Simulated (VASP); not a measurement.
A run of VASP 6.6.1:

File INCAR:

```
  PREC = Accurate
  ENCUT = 520
  EDIFF = 1E-7
  ISMEAR = 0
  SIGMA = 0.05
  LREAL = F
  LASPH = T
  NELM = 100
  ALGO = Normal
  ISIF = 2
  LWAVE = F
  LCHARG = F
  GGA = PE
  NBANDS = 15
```

The input KPOINTS:

```
Automatic mesh
0
Gamma
  4 4 4
```

The input POSCAR:

```
FrBr
1.0
    0.0000000000      4.2758032074      4.2758032074
    4.2758032074      0.0000000000      4.2758032074
    4.2758032074      4.2758032074      0.0000000000
Fr Br
1 1
Direct
    0.0000000000      0.0000000000      0.0000000000
    0.2500000000      0.2500000000      0.2500000000
```

Potentials or basis: VASP PAW PBE potentials, release 64 (Fr_sv, Br).

Launch:

```bash
$ cat potpaw_PBE.64/Fr_sv/POTCAR potpaw_PBE.64/Br/POTCAR > POTCAR
$ mpirun -np 1 vasp_std > vasp.out
```

Hardware: 1 thread of AMD EPYC 7R13 Processor (Zen 3), with other jobs on the host.

**Question.** How long does it take, and how much memory?

**Answer.** Run time: 26 s on 1 thread of AMD EPYC 7R13 Processor (Zen 3) (shared host), peak memory 0.28 GiB. Counts: scf iterations 16, k points 8.
